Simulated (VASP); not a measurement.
**Ru: single point with RPBE**

Crystal: Ru.

```
CELL_PARAMETERS angstrom
2.70580 0.00000 0.00000
-1.35290 2.34329 0.00000
0.00000 0.00000 4.28190
ATOMIC_POSITIONS crystal
Ru 0.33333 0.66667 0.25000
Ru 0.66667 0.33333 0.75000
```

| Quantity | Value |
| --- | --- |
| Program | VASP 6.6.1 |
| Task | single point |
| Functional | RPBE |
| Potentials or basis | VASP PAW PBE potentials, release 64 (Ru_pv) |
| Cutoff | 520 eV |
| k mesh | 12 × 12 × 7, shifted |
| Occupations | methfessel-paxton, width 0.05 eV |
| Spin | no spin polarisation |

```json
{"Pressure": "8.9 GPa", "Band gap on the k mesh": "zero (bands 14 and 15 overlap by 3.04 eV)"}
```

Stress tensor (GPa, compression positive):
```
9.29 0.00 0.00
0.00 9.29 0.00
0.00 0.00 8.15
```

Levels at points of the mesh, in eV from the Fermi level:
```
           k point  band 12  band 13  band 14  band 15  band 16  band 17
(0.04, 0.04, 0.00)    -2.01    -1.78    -1.57    -1.56    -0.17     1.23
```

Wall time 3.7 min on 1 thread of Intel(R) Xeon(R) 6975P-C (Granite Rapids), on a shared host, peak memory 0.7 GiB.

Caveat: the cell stands under pressure; the PAW data sets were made with another functional, which shifts forces and pressure a little.
